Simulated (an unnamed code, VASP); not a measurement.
MgS: VASP beside the unnamed code

```
CELL_PARAMETERS angstrom
0.00000 2.76605 2.76605
2.76605 0.00000 2.76605
2.76605 2.76605 0.00000
ATOMIC_POSITIONS crystal
Mg 0.00000 0.00000 0.00000
S 0.25000 0.25000 0.25000
```

Change from the starting cell: hydrostatic strain -2.3%.

Alike in both runs: task single point; functional r2SCAN; k mesh 8 × 8 × 8; no spin polarisation.

|  | VASP | unnamed code |
| --- | --- | --- |
| version | VASP 6.6.1 | unnamed code |
| potentials or method | VASP PAW PBE potentials, release 64 (Mg, S) | plane waves, PAW |
| plane-wave cutoff (eV) | 520 | 500 |
| occupations | gaussian, width 0.01 eV | fixed |
| valence electrons in the cell | 8 | 16 |

|  | VASP | unnamed code | unnamed code less VASP |
| --- | --- | --- | --- |
| gap on the k mesh at the Fermi level (eV) | 4.26 | 4.26 | -0.001 |
| pressure (GPa) | 4.5 | 4.8 | +0.28 |

VASP's potentials were made for PBE, not for r2SCAN. VASP's potentials hold 8 valence electrons a cell and the unnamed code's 16, so a difference there can come from the potentials and not from the codes.
